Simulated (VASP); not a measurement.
# HfC (Pm-3m) in VASP: a series of runs

Runs on HfC. Level: PBEsol. Tasks: single point.

Program: VASP 6.6.1. These are calculated values, not measurements. Logs are shortened: lines on timing, memory, paths and dates and some standing lists are left out, and cuts for length are marked.

## Step 1: The cell of the first run

The structure is cubic, space group Pm-3m (No. 221). The conventional cell has a = 2.921 Å, b = 2.921 Å, c = 2.921 Å, α = 90.00°, β = 90.00°, γ = 90.00°. Hf (site symmetry m-3m) has 8 C at 2.53 Å and 6 Hf at 2.92 Å within 3.3 Å. Within 3.3 Å of C (site symmetry m-3m) lie 8 Hf at 2.53 Å and 6 C at 2.92 Å.

## Step 2: Single point, PBEsol (12.46 Å³/atom)

The input, INCAR:

```
PREC = Accurate
ENCUT = 600
EDIFF = 1E-6
ISMEAR = -1
SIGMA = 0.15
LREAL = False
LASPH = True
NELM = 120
ALGO = Normal
ISIF = 2
LWAVE = False
LCHARG = False
GGA = PS
NBANDS = 14
GGA_COMPAT = False
```

The input, KPOINTS:

```
Automatic mesh
0
Gamma
  14 14 14
```

The input, POSCAR:

```
HfC
1.0
    2.9210000000      0.0000000000      0.0000000000
    0.0000000000      2.9210000000      0.0000000000
    0.0000000000      0.0000000000      2.9210000000
Hf C
1 1
Direct
    0.0000000000      0.0000000000      0.0000000000
    0.5000000000      0.5000000000      0.5000000000
```

Potentials or basis: VASP PAW PBE potentials, release 64 (Hf_pv, C).

Launch:

```
> cat potpaw_PBE.64/Hf_pv/POTCAR potpaw_PBE.64/C/POTCAR > POTCAR
> mpirun -np 1 vasp_std > vasp.out
```

OUTCAR:

```text
PREC = Accurate
   ENCUT = 600
   EDIFF = 1E-6
   ISMEAR = -1
   LREAL = False
   LASPH = True
   NELM = 120
   ISIF = 2
   GGA = PS

 ion  position               nearest neighbor table
   1  0.000  0.000  0.000-   2 2.53   2 2.53   2 2.53   2 2.53   2 2.53   2 2.53   2 2.53   2 2.53

   2  0.500  0.500  0.500-   1 2.53   1 2.53   1 2.53   1 2.53   1 2.53   1 2.53   1 2.53   1 2.53

  LATTYP: Found a simple cubic cell.
 ALAT       =     2.9210000000

  Lattice vectors:

 A1 = (   2.9210000000,   0.0000000000,   0.0000000000)
 A2 = (   0.0000000000,   2.9210000000,   0.0000000000)
 A3 = (   0.0000000000,   0.0000000000,   2.9210000000)

Analysis of symmetry for initial positions (statically):
=====================================================================
 Subroutine PRICEL returns:
 Original cell was already a primitive cell.

 Routine SETGRP: Setting up the symmetry group for a
 simple cubic supercell.

 Subroutine GETGRP returns: Found 48 space group operations
 (whereof 48 operations were pure point group operations)
 out of a pool of 48 trial point group operations.

The static configuration has the point symmetry O_h .

Analysis of symmetry for dynamics (positions and initial velocities):
=====================================================================
 Subroutine PRICEL returns:
 Original cell was already a primitive cell.

 Routine SETGRP: Setting up the symmetry group for a
 simple cubic supercell.

 Subroutine GETGRP returns: Found 48 space group operations
 (whereof 48 operations were pure point group operations)
 out of a pool of 48 trial point group operations.

The dynamic configuration has the point symmetry O_h .

 Subroutine INISYM returns: Found 48 space group operations
 (whereof 48 operations are pure point group operations),
 and found     1 'primitive' translations

----------------------------------------------------------------------------------------

                                     Primitive cell

  volume of cell :      24.9227

  direct lattice vectors                    reciprocal lattice vectors
     2.921000000  0.000000000  0.000000000     0.342348511  0.000000000  0.000000000
     0.000000000  2.921000000  0.000000000     0.000000000  0.342348511  0.000000000
     0.000000000  0.000000000  2.921000000     0.000000000  0.000000000  0.342348511

  length of vectors
     2.921000000  2.921000000  2.921000000     0.342348511  0.342348511  0.342348511

  position of ions in fractional coordinates (direct lattice)
     0.000000000  0.000000000  0.000000000
     0.500000000  0.500000000  0.500000000

  ion indices of the primitive-cell ions
   primitive index   ion index
                 1           1
                 2           2

----------------------------------------------------------------------------------------

 KPOINTS: Automatic mesh

Automatic generation of k-mesh.
 Grid dimensions read from file:
 generate k-points for:   14   14   14

 Generating k-lattice:

  Cartesian coordinates                     Fractional coordinates (reciprocal lattice)
     0.024453465  0.000000000  0.000000000     0.071428571  0.000000000  0.000000000
     0.000000000  0.024453465  0.000000000     0.000000000  0.071428571  0.000000000
     0.000000000  0.000000000  0.024453465     0.000000000  0.000000000  0.071428571

  Length of vectors
     0.024453465  0.024453465  0.024453465

  Shift w.r.t. Gamma in fractional coordinates (k-lattice)
     0.000000000  0.000000000  0.000000000

 Subroutine IBZKPT returns following result:
 ===========================================

 Found    120 irreducible k-points:

 Following reciprocal coordinates:
            Coordinates               Weight
  0.000000  0.000000  0.000000      1.000000
  0.071429  0.000000  0.000000      6.000000
  0.142857  0.000000  0.000000      6.000000
  0.214286  0.000000  0.000000      6.000000
  0.285714  0.000000  0.000000      6.000000
  0.357143  0.000000  0.000000      6.000000
[... 16 lines left out ...]
  0.285714  0.214286  0.000000     24.000000
  0.357143  0.214286  0.000000     24.000000
 [... further k-points ...]
   k-points           NKPTS =    120   k-points in BZ     NKDIM =    120   number of bands    NBANDS=     14
   number of dos      NEDOS =    301   number of ions     NIONS =      2
   total plane-waves  NPLWV =  13824
   dimension x,y,z NGX =    24 NGY =   24 NGZ =   24
   dimension x,y,z NGXF=    48 NGYF=   48 NGZF=   48
   ions per type =               1   1
   NGX,Y,Z   is equivalent  to a cutoff of  13.66, 13.66, 13.66 a.u.
   NGXF,Y,Z  is equivalent  to a cutoff of  27.32, 27.32, 27.32 a.u.
 SYSTEM =  unknown system
   PREC   = accura    normal or accurate (medium, high low for compatibility)
   ISTART =      0    job   : 0-new  1-cont  2-samecut
   ICHARG =      2    charge: 1-file 2-atom 10-const
   ISPIN  =      1    spin polarized calculation?
   LNONCOLLINEAR =      F non collinear calculations
   LSORBIT =      F    spin-orbit coupling
   LASPH  =      T    aspherical Exc in radial PAW
   ENCUT  =  600.0 eV  44.10 Ry    6.64 a.u.   5.83  5.83  5.83*2*pi/ulx,y,z
   NELM   =    120;   NELMIN=  2; NELMDL= -5     # of ELM steps
   EDIFF  = 0.1E-05   stopping-criterion for ELM
   LREAL  =      F    real-space projection
   EDIFFG = 0.1E-04   stopping-criterion for IOM
   NSW    =      0    number of steps for IOM
   IBRION =     -1    ionic relax: 0-MD 1-quasi-New 2-CG
   NFREE  =      0    steps in history (QN), initial steepest desc. (CG)
   ISIF   =      2    stress and relaxation
   ISYM   =      2    0-nonsym 1-usesym 2-fastsym
   POTIM  = 0.5000    time-step for ionic-motion
   TEBEG  =    0.0;   TEEND  =   0.0 temperature during run
   PSTRESS=    0.0 pullay stress
   NELECT =      14.0000    total number of electrons
   NUPDOWN=      -1.0000    fix difference up-down
   EMIN   =  10.00;   EMAX   =-10.00  energy-range for DOS
   EFERMI =   0.00;   METHOD = LEGACY
   ISMEAR =    -1;   SIGMA  =   0.15  broadening in eV -4-tet -1-fermi 0-gaus
   EFERMI_NEDOS =   21; number of points for ismear=-14 and -15
   IALGO  =     38    algorithm
   IMIX   =      4    mixing-type and parameters
     AMIX     =   0.40;   BMIX     =  1.00
     AMIX_MAG =   1.60;   BMIX_MAG =  1.00
  volume/ion in A,a.u.               =      12.46        84.09
  Fermi-wavevector in a.u.,A,eV,Ry     =   1.350784  2.552612 24.825432  1.824618
  Thomas-Fermi vector in A             =   2.478260
   LORBIT       =      0    0 simple, 1 ext, 2 COOP (PROOUT), +10 PAW based schemes
   GGA     = PS    functional components
   LHFCALC =     F    Hartree Fock is set to
   AEXX    =    0.0000 exact exchange contribution
   IVDW    =     0    specifies the selected vdW correction
   LEPSILON=     F    determine dielectric tensor
   LRPA    =     F    only Hartree local field effects (RPA)
 non-spin polarized calculation
  energy-cutoff  :      600.00
  volume of cell :       24.92
 maximum number of plane-waves:       858
 NGX is ok and might be reduce to    24

 number of electron      14.0000004 magnetization

 Free energy of the ion-electron system (eV)
  ---------------------------------------------------
  ext. energy  EPLUGINS =         0.00000000
  ---------------------------------------------------
  free energy    TOTEN  =       -19.54905796 eV

  energy without entropy =      -19.41188606  energy(sigma->0) =      -19.48047201

 E-fermi :   6.2692     XC(G=0): -12.5638

 val. band max:        6.2617889903   @ k =   0.5000   0.5000   0.1429
 cond. band min:       6.2699038808   @ k =   0.0714   0.0714   0.0714
 fundamental gap:      0.0081148905
 Fermi energy:         6.2692245209

 k-point     1 :       0.0000    0.0000    0.0000
  band No.  band energies     occupation
      1     -23.6906      2.00000
      2     -23.6906      2.00000
      3     -23.6906      2.00000
      4      -6.3672      2.00000
      5       4.4072      1.99999
      6       4.4072      1.99999
      7       7.3175      0.00184
      8       7.3175      0.00184
      9       7.3175      0.00184
     10      12.2665      0.00000
     11      12.2665      0.00000
     12      12.2665      0.00000
     13      12.4273      0.00000
     14      19.4781      0.00000

 k-point     2 :       0.0714    0.0000    0.0000
  band No.  band energies     occupation
      1     -23.7431      2.00000
      2     -23.6859      2.00000
      3     -23.6859      2.00000
      4      -6.2598      2.00000
      5       4.3307      2.00000
      6       4.4548      1.99999
      7       7.1861      0.00442
      8       7.1861      0.00442
      9       7.2502      0.00288
     10      12.2918      0.00000
     11      12.3740      0.00000
     12      12.3740      0.00000
     13      12.7165      0.00000
     14      19.4782      0.00000

 k-point     3 :       0.1429    0.0000    0.0000
  band No.  band energies     occupation
      1     -23.8877      2.00000
      2     -23.6728      2.00000
      3     -23.6728      2.00000
      4      -5.9485      2.00000
      5       3.9197      2.00000
      6       4.5919      1.99997
      7       6.8422      0.04291
      8       6.8422      0.04291
      9       7.4096      0.00100
     10      12.3636      0.00000
     11      12.6638      0.00000
     12      12.6638      0.00000
     13      13.3915      0.00000
     14      19.4783      0.00000

 k-point     4 :       0.2143    0.0000    0.0000
  band No.  band energies     occupation
      1     -24.0907      2.00000
      2     -23.6538      2.00000
      3     -23.6538      2.00000
      4      -5.4626      2.00000
      5       3.0703      2.00000
      6       4.8019      1.99989
      7       6.3945      0.60518
      8       6.3945      0.60518
      9       8.1628      0.00001
     10      12.4700      0.00000
     11      13.0697      0.00000
     12      13.0697      0.00000
     13      14.1602      0.00000
     14      19.6817      0.00000

 k-point     5 :       0.2857    0.0000    0.0000
  band No.  band energies     occupation
      1     -24.3082      2.00000
      2     -23.6325      2.00000
      3     -23.6325      2.00000
      4      -4.8421      2.00000
      5       2.0020      2.00000
      6       5.0541      1.99939
      7       5.9472      1.79074
      8       5.9472      1.79074
      9       9.4105      0.00000
     10      12.5919      0.00000
     11      13.5276      0.00000
[... 276 lines left out ...]
 k-point    22 :       0.2143    0.2143    0.0000
  band No.  band energies     occupation
      1     -24.0646      2.00000
      2     -24.0199      2.00000
      3     -23.6186      2.00000
      4      -4.7567      2.00000
      5       2.9099      2.00000
      6       4.0692      2.00000
      7       6.3307      0.79802
      8       6.3966      0.59930
      9       9.4534      0.00000
     10      10.9291      0.00000
     11      11.6895      0.00000
     12      13.9551      0.00000
     13      15.8388      0.00000
     14      19.4800      0.00000

 k-point    23 :       0.2857    0.2143    0.0000
  band No.  band energies     occupation
      1     -24.2560      2.00000
      2     -24.0123      2.00000
      3     -23.5983      2.00000
      4      -4.3074      2.00000
      5       2.2225      2.00000
      6       4.1270      2.00000
      7       6.2207      1.16042
      8       6.5244      0.30865
      9      10.2517      0.00000
     10      10.7326      0.00000
     11      11.7424      0.00000
     12      13.7849      0.00000
     13      15.9926      0.00000
     14      19.4796      0.00000

 k-point    24 :       0.3571    0.2143    0.0000
  band No.  band energies     occupation
      1     -24.4396      2.00000
      2     -23.9883      2.00000
      3     -23.5799      2.00000
      4      -3.8469      2.00000
      5       1.4958      2.00000
      6       4.2666      2.00000
      7       6.0771      1.56517
      8       6.4599      0.43806
      9      10.7839      0.00000
     10      11.3184      0.00000
     11      12.0496      0.00000
     12      13.4214      0.00000
     13      16.0176      0.00000
     14      19.4765      0.00000

 [... further k-points ...]
[... 5 lines left out ...]
  --------------------------------------------------------------------------------------
  -------------------------------------------------------------------------------------
  Total       -1.7952796     -1.7952796     -1.7952796     -0.0000000      0.0000000     -0.0000000
  in kB     -115.4112148   -115.4112148   -115.4112148     -0.0000000      0.0000000     -0.0000000
  external PRESSURE =    -115.4112148 kB  Pullay stress =       0.0000000 kB

 VOLUME and BASIS-vectors are now :
 -----------------------------------------------------------------------------
  energy-cutoff  :      600.00
  volume of cell :       24.92
      direct lattice vectors                 reciprocal lattice vectors
     2.921000000  0.000000000  0.000000000     0.342348511  0.000000000  0.000000000
     0.000000000  2.921000000  0.000000000     0.000000000  0.342348511  0.000000000
     0.000000000  0.000000000  2.921000000     0.000000000  0.000000000  0.342348511

 POSITION                                       TOTAL-FORCE (eV/Angst)
 -----------------------------------------------------------------------------------
      0.00000      0.00000      0.00000         0.000000      0.000000      0.000000
      1.46050      1.46050      1.46050         0.000000      0.000000      0.000000
 -----------------------------------------------------------------------------------
    total drift:                                0.000000      0.000000     -0.000000

  FREE ENERGIE OF THE ION-ELECTRON SYSTEM (eV)
  ---------------------------------------------------
  free  energy   TOTEN  =       -19.5490579565 eV

  energy  without entropy=      -19.4118860552  energy(sigma->0) =      -19.48047201
```

Run time: 22 s. Hardware: 1 thread of Intel Xeon 8481C, shared host; peak memory 0.18 GiB.

What came out:

```
Free energy            : -19.5491 eV
Pressure               : -11.5 GPa
Band gap on the k mesh : zero (bands 7 and 8 overlap by 1.83 eV)
```

Caveat: the cell stands under tension; the PAW data sets were made with another functional, which shifts forces and pressure a little; spin-orbit coupling is left out, which moves the levels of the heavy elements.

[end of part 1 of 2]

The gap in the log of VASP goes by the Fermi energy; the results here count the filled bands.